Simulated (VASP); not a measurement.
# PtS2 (P-3m1) in VASP: notebook

Runs on PtS2. Level: r2SCAN. Tasks: single point, relaxation of cell and atoms.

Program: VASP 6.6.1. These are calculated values, not measurements. Logs are shortened: lines on timing, memory, paths and dates and some standing lists are left out, and cuts for length are marked.

### Step 1. The cell of the first run

The structure is trigonal, space group P-3m1 (No. 164). The conventional cell has a = 3.552 Å, b = 3.552 Å, c = 5.550 Å, α = 90.00°, β = 90.00°, γ = 120.00°. Pt (site symmetry -3m) has 6 S at 2.39 Å within 3.2 Å. S (site symmetry 3m) has 3 Pt at 2.39 Å and 3 S at 3.20 Å within 3.3 Å.

### Step 2. Single point, r2SCAN

POSCAR reads:

```
PtS2
1.0
    3.5522497203      0.0000000000      0.0000000000
   -1.7761248602      3.0763384984      0.0000000000
    0.0000000000      0.0000000000      5.5496851904
Pt S
1 2
Direct
    0.0000000000      0.0000000000      0.0000000000
    0.3333333333      0.6666666667      0.2218432457
    0.6666666667      0.3333333333      0.7781567543
```

INCAR.step1 reads:

```
ALGO = Normal ; EDIFF = 1E-5
ENCUT = 550 ; GGA = PE
GGA_COMPAT = F ; ISMEAR = 0
LASPH = T ; LCHARG = F
LREAL = F ; LWAVE = T
NBANDS = 18 ; NELM = 120
PREC = Accurate ; SIGMA = 0.1
```

INCAR.step2 reads:

```
ALGO = Normal ; EDIFF = 1E-6
ENCUT = 550 ; GGA_COMPAT = F
ISIF = 2 ; ISMEAR = 0
ISTART = 1 ; LASPH = T
LCHARG = F ; LMIXTAU = T
LREAL = F ; LWAVE = F
METAGGA = R2SCAN ; NBANDS = 18
NELM = 120 ; PREC = Accurate
SIGMA = 0.1
```

KPOINTS reads:

```
k-points
0
Gamma
  6 6 4
```

Potentials or basis: VASP PAW PBE potentials, release 64 (Pt, S).

Launch:

```console
$ cat potpaw_PBE.64/Pt/POTCAR potpaw_PBE.64/S/POTCAR > POTCAR
$ cp INCAR.step1 INCAR
$ mpirun -np 1 vasp_std > vasp.out
$ cp INCAR.step2 INCAR
$ mpirun -np 1 vasp_std > vasp.out
```

OUTCAR:

```text
EDIFF = 1E-6
   ENCUT = 550
   ISIF = 2
   ISMEAR = 0
   ISTART = 1
   LASPH = T
   LREAL = F
   METAGGA = R2SCAN
   NELM = 120
   PREC = Accurate

 ion  position               nearest neighbor table
   1  0.000  0.000  0.000-   2 2.39   3 2.39   3 2.39   2 2.39   3 2.39   2 2.39
   2  0.333  0.667  0.222-   1 2.39   1 2.39   1 2.39
   3  0.667  0.333  0.778-   1 2.39   1 2.39   1 2.39

  LATTYP: Found a hexagonal cell.
 ALAT       =     3.5522497203
 C/A-ratio  =     1.5623015349

  Lattice vectors:

 A1 = (   3.5522497203,   0.0000000000,   0.0000000000)
 A2 = (  -1.7761248602,   3.0763384984,   0.0000000000)
 A3 = (   0.0000000000,   0.0000000000,   5.5496851904)

Analysis of symmetry for initial positions (statically):
=====================================================================
 Subroutine PRICEL returns:
 Original cell was already a primitive cell.

 Routine SETGRP: Setting up the symmetry group for a
 hexagonal supercell.

 Subroutine GETGRP returns: Found 12 space group operations
 (whereof 12 operations were pure point group operations)
 out of a pool of 24 trial point group operations.

The static configuration has the point symmetry D_3d.

Analysis of symmetry for dynamics (positions and initial velocities):
=====================================================================
 Subroutine PRICEL returns:
 Original cell was already a primitive cell.

 Routine SETGRP: Setting up the symmetry group for a
 hexagonal supercell.

 Subroutine GETGRP returns: Found 12 space group operations
 (whereof 12 operations were pure point group operations)
 out of a pool of 24 trial point group operations.

The dynamic configuration has the point symmetry D_3d.

 Subroutine INISYM returns: Found 12 space group operations
 (whereof 12 operations are pure point group operations),
 and found     1 'primitive' translations

----------------------------------------------------------------------------------------

                                     Primitive cell

  volume of cell :      60.6465

  direct lattice vectors                    reciprocal lattice vectors
     3.552249720  0.000000000  0.000000000     0.281511740  0.162530879  0.000000000
    -1.776124860  3.076338498  0.000000000     0.000000000  0.325061758  0.000000000
     0.000000000  0.000000000  5.549685190     0.000000000  0.000000000  0.180190401

  length of vectors
     3.552249720  3.552249720  5.549685190     0.325061758  0.325061758  0.180190401

  position of ions in fractional coordinates (direct lattice)
     0.000000000  0.000000000  0.000000000
     0.333333333  0.666666667  0.221843246
     0.666666667  0.333333333  0.778156754

  ion indices of the primitive-cell ions
   primitive index   ion index
                 1           1
                 2           2
                 3           3

----------------------------------------------------------------------------------------

 KPOINTS: k-points

Automatic generation of k-mesh.
 Grid dimensions read from file:
 generate k-points for:    6    6    4

 Generating k-lattice:

  Cartesian coordinates                     Fractional coordinates (reciprocal lattice)
     0.046918623  0.027088480  0.000000000     0.166666667  0.000000000  0.000000000
     0.000000000  0.054176960  0.000000000     0.000000000  0.166666667  0.000000000
     0.000000000  0.000000000  0.045047600     0.000000000  0.000000000  0.250000000

  Length of vectors
     0.054176960  0.054176960  0.045047600

  Shift w.r.t. Gamma in fractional coordinates (k-lattice)
     0.000000000  0.000000000  0.000000000

 Subroutine IBZKPT returns following result:
 ===========================================

 Found     24 irreducible k-points:

 Following reciprocal coordinates:
            Coordinates               Weight
  0.000000  0.000000  0.000000      1.000000
  0.166667 -0.000000  0.000000      6.000000
  0.333333 -0.000000  0.000000      6.000000
  0.500000 -0.000000  0.000000      3.000000
  0.166667  0.166667  0.000000      6.000000
  0.333333  0.166667  0.000000     12.000000
[... 16 lines left out ...]
  0.333333  0.166667  0.500000     12.000000
  0.333333  0.333333  0.500000      2.000000
   k-points           NKPTS =     24   k-points in BZ     NKDIM =     24   number of bands    NBANDS=     18
   number of dos      NEDOS =    301   number of ions     NIONS =      3
   total plane-waves  NPLWV =  32928
   dimension x,y,z NGX =    28 NGY =   28 NGZ =   42
   dimension x,y,z NGXF=    56 NGYF=   56 NGZF=   84
   ions per type =               1   2
   NGX,Y,Z   is equivalent  to a cutoff of  13.10, 13.10, 12.58 a.u.
   NGXF,Y,Z  is equivalent  to a cutoff of  26.21, 26.21, 25.16 a.u.
 SYSTEM =  unknown system
   PREC   = accura    normal or accurate (medium, high low for compatibility)
   ISTART =      1    job   : 0-new  1-cont  2-samecut
   ICHARG =      0    charge: 1-file 2-atom 10-const
   ISPIN  =      1    spin polarized calculation?
   LNONCOLLINEAR =      F non collinear calculations
   LSORBIT =      F    spin-orbit coupling
   LASPH  =      T    aspherical Exc in radial PAW
   ENCUT  =  550.0 eV  40.42 Ry    6.36 a.u.   6.79  6.79 10.61*2*pi/ulx,y,z
   NELM   =    120;   NELMIN=  2; NELMDL=  0     # of ELM steps
   EDIFF  = 0.1E-05   stopping-criterion for ELM
   LREAL  =      F    real-space projection
   EDIFFG = 0.1E-04   stopping-criterion for IOM
   NSW    =      0    number of steps for IOM
   IBRION =     -1    ionic relax: 0-MD 1-quasi-New 2-CG
   NFREE  =      0    steps in history (QN), initial steepest desc. (CG)
   ISIF   =      2    stress and relaxation
   ISYM   =      2    0-nonsym 1-usesym 2-fastsym
   POTIM  = 0.5000    time-step for ionic-motion
   TEBEG  =    0.0;   TEEND  =   0.0 temperature during run
   PSTRESS=    0.0 pullay stress
   NELECT =      22.0000    total number of electrons
   NUPDOWN=      -1.0000    fix difference up-down
   EMIN   =  10.00;   EMAX   =-10.00  energy-range for DOS
   EFERMI =   0.00;   METHOD = LEGACY
   ISMEAR =     0;   SIGMA  =   0.10  broadening in eV -4-tet -1-fermi 0-gaus
   EFERMI_NEDOS =   21; number of points for ismear=-14 and -15
   IALGO  =     38    algorithm
   IMIX   =      4    mixing-type and parameters
     AMIX     =   0.40;   BMIX     =  1.00
     AMIX_MAG =   1.60;   BMIX_MAG =  1.00
  volume/ion in A,a.u.               =      20.22       136.42
  Fermi-wavevector in a.u.,A,eV,Ry     =   1.167563  2.206375 18.547515  1.363204
  Thomas-Fermi vector in A             =   2.304062
   LORBIT       =      0    0 simple, 1 ext, 2 COOP (PROOUT), +10 PAW based schemes
   METAGGA = R2SCAN    functional components
   LHFCALC =     F    Hartree Fock is set to
   AEXX    =    0.0000 exact exchange contribution
   IVDW    =     0    specifies the selected vdW correction
   LEPSILON=     F    determine dielectric tensor
   LRPA    =     F    only Hartree local field effects (RPA)
 non-spin polarized calculation
 Gauss-broadening in eV      SIGMA  =   0.10
  energy-cutoff  :      550.00
  volume of cell :       60.65
 maximum number of plane-waves:      1794
 NGX is ok and might be reduce to    28

 number of electron      21.9999999 magnetization

 Free energy of the ion-electron system (eV)
  ---------------------------------------------------
  ext. energy  EPLUGINS =         0.00000000
  ---------------------------------------------------
  free energy    TOTEN  =       -68.87229062 eV

  energy without entropy =      -68.87229062  energy(sigma->0) =      -68.87229062

 E-fermi :   5.4089     XC(G=0): -10.6567

 val. band max:        4.9225049237   @ k =   0.0000   0.1667   0.2500
 cond. band min:       6.3873553374   @ k =   0.0000   0.3333   0.2500
 fundamental gap:      1.4648504137
 Fermi energy:         5.4089313715

 k-point     1 :       0.0000    0.0000    0.0000
  band No.  band energies     occupation
      1     -10.3134      2.00000
      2      -7.7340      2.00000
      3      -1.4489      2.00000
      4      -1.3596      2.00000
      5      -1.3596      2.00000
      6       1.3960      2.00000
[... 10 lines left out ...]
     17      13.8717      0.00000
     18      16.7603      0.00000

 k-point     2 :       0.1667   -0.0000    0.0000
  band No.  band energies     occupation
      1      -9.9615      2.00000
      2      -7.8514      2.00000
      3      -1.2426      2.00000
      4      -1.1438      2.00000
      5      -1.0566      2.00000
      6       0.8320      2.00000
[... 10 lines left out ...]
     17      14.8891      0.00000
     18      15.6731      0.00000

 k-point     3 :       0.3333   -0.0000    0.0000
  band No.  band energies     occupation
      1      -9.1051      2.00000
      2      -8.0832      2.00000
      3      -1.3410      2.00000
      4      -0.7967      2.00000
      5      -0.2920      2.00000
      6       0.0278      2.00000
[... 10 lines left out ...]
     17      14.9065      0.00000
     18      15.5180      0.00000

 k-point     4 :       0.5000   -0.0000    0.0000
  band No.  band energies     occupation
      1      -8.5346      2.00000
      2      -8.2107      2.00000
      3      -2.1301      2.00000
      4      -0.7259      2.00000
      5       0.1172      2.00000
      6       0.7692      2.00000
[... 10 lines left out ...]
     17      14.3540      0.00000
     18      16.2590      0.00000

 k-point     5 :       0.1667    0.1667    0.0000
  band No.  band energies     occupation
      1      -9.3473      2.00000
      2      -8.0235      2.00000
      3      -0.9610      2.00000
      4      -0.9274      2.00000
      5      -0.5515      2.00000
      6       0.2916      2.00000
[... 10 lines left out ...]
     17      14.8234      0.00000
     18      15.0420      0.00000

 k-point     6 :       0.3333    0.1667    0.0000
  band No.  band energies     occupation
      1      -8.5602      2.00000
      2      -8.1955      2.00000
      3      -1.6344      2.00000
      4      -0.8427      2.00000
      5      -0.0457      2.00000
      6       0.4988      2.00000
[... 10 lines left out ...]
     17      14.9685      0.00000
     18      15.8157      0.00000

 k-point     7 :       0.3333    0.3333    0.0000
  band No.  band energies     occupation
      1      -8.2487      2.00000
      2      -8.2487      2.00000
      3      -1.2460      2.00000
      4      -0.8954      2.00000
      5      -0.8954      2.00000
      6       0.7727      2.00000
[... 10 lines left out ...]
     17      15.2272      0.00000
     18      16.1518      0.00000

 k-point     8 :       0.0000    0.0000    0.2500
  band No.  band energies     occupation
      1     -10.2361      2.00000
      2      -7.9196      2.00000
      3      -1.3549      2.00000
      4      -1.3549      2.00000
      5      -1.0729      2.00000
      6       1.3920      2.00000
[... 10 lines left out ...]
     17      13.7896      0.00000
     18      15.7155      0.00000
[... 229 lines left out ...]
     17      14.7687      0.00000
     18      14.8244      0.00000

 k-point    20 :       0.3333   -0.0000    0.5000
  band No.  band energies     occupation
      1      -8.9829      2.00000
      2      -8.2246      2.00000
      3      -1.5144      2.00000
      4      -0.8232      2.00000
      5      -0.5974      2.00000
      6       0.5122      2.00000
[... 10 lines left out ...]
     17      15.7980      0.00000
     18      16.0930      0.00000

 k-point    21 :       0.5000   -0.0000    0.5000
  band No.  band energies     occupation
      1      -8.5927      2.00000
      2      -8.1152      2.00000
      3      -2.2471      2.00000
      4      -0.7737      2.00000
      5       0.2091      2.00000
      6       0.2773      2.00000
[... 10 lines left out ...]
     17      15.5447      0.00000
     18      15.8759      0.00000

 k-point    22 :       0.1667    0.1667    0.5000
  band No.  band energies     occupation
      1      -9.1991      2.00000
      2      -8.2234      2.00000
      3      -1.2717      2.00000
      4      -1.0064      2.00000
      5      -0.2236      2.00000
      6       0.5323      2.00000
[... 10 lines left out ...]
     17      14.9210      0.00000
     18      14.9337      0.00000

 k-point    23 :       0.3333    0.1667    0.5000
  band No.  band energies     occupation
      1      -8.5163      2.00000
      2      -8.2240      2.00000
      3      -1.7269      2.00000
      4      -0.9300      2.00000
      5      -0.1219      2.00000
      6       0.6697      2.00000
[... 10 lines left out ...]
     17      14.6599      0.00000
     18      15.9978      0.00000

 k-point    24 :       0.3333    0.3333    0.5000
  band No.  band energies     occupation
      1      -8.2441      2.00000
      2      -8.2441      2.00000
      3      -1.0600      2.00000
      4      -0.9851      2.00000
      5      -0.9851      2.00000
      6       0.8856      2.00000
[... 10 lines left out ...]
     17      13.6892      0.00000
     18      16.3583      0.00000

------------------------ aborting loop because EDIFF is reached ----------------------------------------

  FORCE on cell =-STRESS in cart. coord.  units (eV):
  Direction    XX          YY          ZZ          XY          YZ          ZX
  --------------------------------------------------------------------------------------
  -------------------------------------------------------------------------------------
  Total       -0.0789814     -0.0789814     -0.0064064      0.0000000      0.0000000     -0.0000000
  in kB       -2.0865527     -2.0865527     -0.1692462      0.0000000      0.0000000     -0.0000000
  external PRESSURE =      -1.4474505 kB  Pullay stress =       0.0000000 kB

 VOLUME and BASIS-vectors are now :
 -----------------------------------------------------------------------------
  energy-cutoff  :      550.00
  volume of cell :       60.65
      direct lattice vectors                 reciprocal lattice vectors
     3.552249720  0.000000000  0.000000000     0.281511740  0.162530879  0.000000000
    -1.776124860  3.076338498  0.000000000     0.000000000  0.325061758  0.000000000
     0.000000000  0.000000000  5.549685190     0.000000000  0.000000000  0.180190401

 POSITION                                       TOTAL-FORCE (eV/Angst)
 -----------------------------------------------------------------------------------
      0.00000      0.00000      0.00000         0.000000     -0.000000      0.000000
     -0.00000      2.05089      1.23116        -0.000000      0.000000     -0.015354
      1.77612      1.02545      4.31853         0.000000     -0.000000      0.015354
 -----------------------------------------------------------------------------------
    total drift:                                0.000000     -0.000000     -0.000000

  FREE ENERGIE OF THE ION-ELECTRON SYSTEM (eV)
  ---------------------------------------------------
  free  energy   TOTEN  =       -68.8722906158 eV

  energy  without entropy=      -68.8722906158  energy(sigma->0) =      -68.87229062
```

It took 2.2 min on 1 thread of Intel Xeon 8259CL, shared host; peak memory 0.16 GiB.

What came out:

| Item | Value |
| --- | --- |
| Free energy | -68.8723 eV |
| Pressure | -0.1 GPa |
| Largest force | 0.015 eV/Å |
| Band gap on the k mesh | 1.46 eV (least direct gap 1.81 eV) |

Forces on the atoms (eV/Å):
```
Pt   0.000  0.000  0.000
S    0.000  0.000 -0.015
S    0.000  0.000  0.015
```

Stress tensor (GPa, compression positive):
```
-0.21  0.00  0.00
 0.00 -0.21  0.00
 0.00  0.00 -0.02
```

Caveat: the PAW data sets were made with another functional, which shifts forces and pressure a little; spin-orbit coupling is left out, which moves the levels of the heavy elements. r2SCAN opens gaps a little over a GGA but as a rule still falls short of measured ones.

(Continued in part 2 of 2.)
